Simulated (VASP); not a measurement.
Set up this calculation in VASP 6.6.1, as the native input.

| Quantity | Value |
| --- | --- |
| Task | single point |
| Functional | HSE06 |
| Potentials or basis | VASP PAW PBE potentials, release 64 (C) |
| Cutoff | 520 eV |
| k mesh | 9 × 9 × 4 |
| Occupations | gaussian, width 0.01 eV |
| Spin | no spin polarisation |
| Dipole correction | no |
| Grid for exact exchange (PRECFOCK) | Normal |
| Further INCAR settings | ALGO = Normal; EDIFF = 1e-06; NBANDS = 16 |
| Share of exact exchange | 0.25 |
| Screening parameter | 0.2079 1/Å |

The system is C.

```
CELL_PARAMETERS angstrom
2.50320 0.00000 0.00000
-1.25160 2.16783 0.00000
0.00000 0.00000 4.16887
ATOMIC_POSITIONS crystal
C 0.33333 0.66667 0.00023
C 0.66667 0.33333 0.50023
C 0.33333 0.66667 0.37477
C 0.66667 0.33333 0.87477
```

One way to write it, as run:

POSCAR

```
C
1.0
    2.5031953718      0.0000000000      0.0000000000
   -1.2515976859      2.1678307826      0.0000000000
    0.0000000000      0.0000000000      4.1688692921
C
4
Direct
    0.3333333333      0.6666666667      0.0002313166
    0.6666666667      0.3333333333      0.5002313166
    0.3333333333      0.6666666667      0.3747686834
    0.6666666667      0.3333333333      0.8747686834
```

INCAR.step1

```
  PREC = Accurate
  ENCUT = 520
  EDIFF = 1E-5
  ISMEAR = 0
  SIGMA = 0.01
  LREAL = False
  LASPH = True
  NELM = 100
  ALGO = Normal
  ISIF = 2
  LWAVE = True
  LCHARG = False
  GGA = PE
  NBANDS = 16
```

INCAR.step2

```
  PREC = Accurate
  ENCUT = 520
  EDIFF = 1E-6
  ISMEAR = 0
  SIGMA = 0.01
  LREAL = False
  LASPH = True
  NELM = 100
  ALGO = Normal
  ISIF = 2
  LWAVE = False
  LCHARG = False
  GGA = PE
  LHFCALC = True
  HFSCREEN = 0.2079
  PRECFOCK = Normal
  ISTART = 1
  NBANDS = 16
```

KPOINTS

```
regular mesh
0
Gamma
  9 9 4
```

Potentials or basis: VASP PAW PBE potentials, release 64 (C).

Launch:

```sh
$ cat potpaw_PBE.64/C/POTCAR > POTCAR
$ cp INCAR.step1 INCAR
$ mpirun -np 1 vasp_std > vasp.out
$ cp INCAR.step2 INCAR
$ mpirun -np 1 vasp_std > vasp.out
```

It gave:

The pressure is -4.9 GPa and the band gap on the k mesh is 4.37 eV (least direct gap 6.33 eV).

Caveat: the cell stands under tension; the PAW data sets were made with another functional, which shifts forces and pressure a little.

Wall time 32 min on 1 thread of AMD EPYC 7R13 Processor (Zen 3), with other jobs on the host, peak memory 0.21 GiB.
